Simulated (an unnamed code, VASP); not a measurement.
# One calculation of CO, two programs

```
CELL_PARAMETERS angstrom
2.83407 -2.78543 -0.13006
2.83407 2.78543 -0.13006
-1.48392 0.00000 7.65345
ATOMIC_POSITIONS crystal
C 0.24362 0.24362 0.20504
C 0.75638 0.75638 0.79496
O 0.82974 0.82974 0.67142
O 0.17026 0.17026 0.32858
```

Alike in both runs: functional PBE; k mesh 6 × 6 × 4; occupations gaussian, width 0.02 eV; no spin polarisation.

The unnamed code relaxed the structure, and its values are those at the end. VASP's run is a single point on that final structure, the one shown.

|  | VASP | unnamed code |
| --- | --- | --- |
| version | VASP 6.6.1 | unnamed code |
| potentials or method | VASP PAW PBE potentials, release 64 (C, O) | scalar-relativistic, plane waves, PAW |
| plane-wave cutoff (eV) | 520 | 420 |
| valence electrons in the cell | 20 | 20 |

VASP gave:

- gap on the k mesh at the Fermi level (eV): 6.29
- least direct gap on the mesh (eV): 6.30
- pressure (GPa): 0.9
- rms of the force components (eV/Å): 0.536

Problem. Estimate the unnamed code's values.

Solution. gap on the k mesh at the Fermi level (eV): 6.29; least direct gap on the mesh (eV): 6.31; pressure (GPa): 0.0; rms of the force components (eV/Å): 0.005.

Noted on VASP's run: the standard files for N, O and F lose accuracy on very short bonds.
